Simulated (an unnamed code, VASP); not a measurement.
**Two plane-wave programs on Ge**

File INCAR:

```
SYSTEM = Ge
PREC = Accurate
ENCUT = 600
EDIFF = 1E-7
ISMEAR = 0
SIGMA = 0.1
LREAL = .FALSE.
LASPH = .TRUE.
NELM = 80
ALGO = Normal
ISIF = 3
LWAVE = .FALSE.
LCHARG = .FALSE.
GGA = PE
IBRION = 2
NSW = 90
EDIFFG = -0.04
```

Contents of KPOINTS:

```
regular mesh
0
G
  4 4 6
  0 0 0
```

POSCAR

```
Ge
1.0
    2.5348427700     -2.8434658300      0.0000000000
    2.5348427700      2.8434658300      0.0000000000
    0.0000000000      0.0000000000      2.6323346700
Ge
2
Direct
    0.7810797100      0.2189202900      0.0000000000
    0.2189202900      0.7810797100      0.0000000000
```

Input for the unnamed code:

```yaml
crystal:
  lattice:
    - [2.53484277, -2.84346583, 0.0]
    - [2.53484277, 2.84346583, 0.0]
    - [0.0, 0.0, 2.63233467]
  atoms:
    - { symbol: Ge, position: [0.78107971, 0.21892029, 0.0] }
    - { symbol: Ge, position: [0.21892029, 0.78107971, 0.0] }
basis:
  ecutwfc: 420
kpoints:
  mp_grid: { grid: [4, 4, 6] }
hamiltonian:
  xc: pbe
scf:
  occupations: { method: gaussian, width: 0.1 }
  lower_state_search: "off"
output:
  forces: true
  stress: true
  eigenvalues: true
relax:
  adjacent_minimum: "off"
  f_tol: 0.04
  max_steps: 70
  cell: { stress_tol: 0.4 }
```

Alike in both runs: task relaxation of cell and atoms; functional PBE; k mesh 4 × 4 × 6; occupations gaussian, width 0.1 eV; no spin polarisation.

```csv
,VASP,unnamed code
version,VASP 6.6.1,unnamed code
potentials or method,"VASP PAW PBE potentials, release 64 (Ge_d)","scalar-relativistic, plane waves, PAW"
plane-wave cutoff (eV),600,420
valence electrons in the cell,28,28
```

The unnamed code gave:

- gap on the k mesh at the Fermi level, each at its own relaxed structure (eV): none
- relaxed volume (Å³/atom): 20.82
- relaxed length of the cell vector where the two differ most in proportion (Å): 3.926

Q: What did VASP give for the same quantities?

A: gap on the k mesh at the Fermi level, each at its own relaxed structure (eV): none; relaxed volume (Å³/atom): 20.90; relaxed length of the cell vector where the two differ most in proportion (Å): 3.937.

A gap of «none» marks a metal or a gap that the smearing closes.

The k mesh is coarse, so the values compare programs but aren't converged.

How long it took:

|  | unnamed code | VASP |
| --- | --- | --- |
| wall time | 5.7 s | not given |
| run on | 1 thread | 1 core |
| processor | Arm Neoverse V2 | Intel Xeon 8259CL |
| launch command | `dft run input.yaml --threads 1 --pin off --max-ram 2560MiB --backend cpu --events-out ev --progress --plain --runs-dir out` | `mpirun -np 1 vasp_std > vasp.out` |

Each time is that of a single run on a shared host, so it is rough. The unnamed code's time covers its whole relaxation, of 5 steps. The unnamed code was a development build. These times show the scale of the cost.
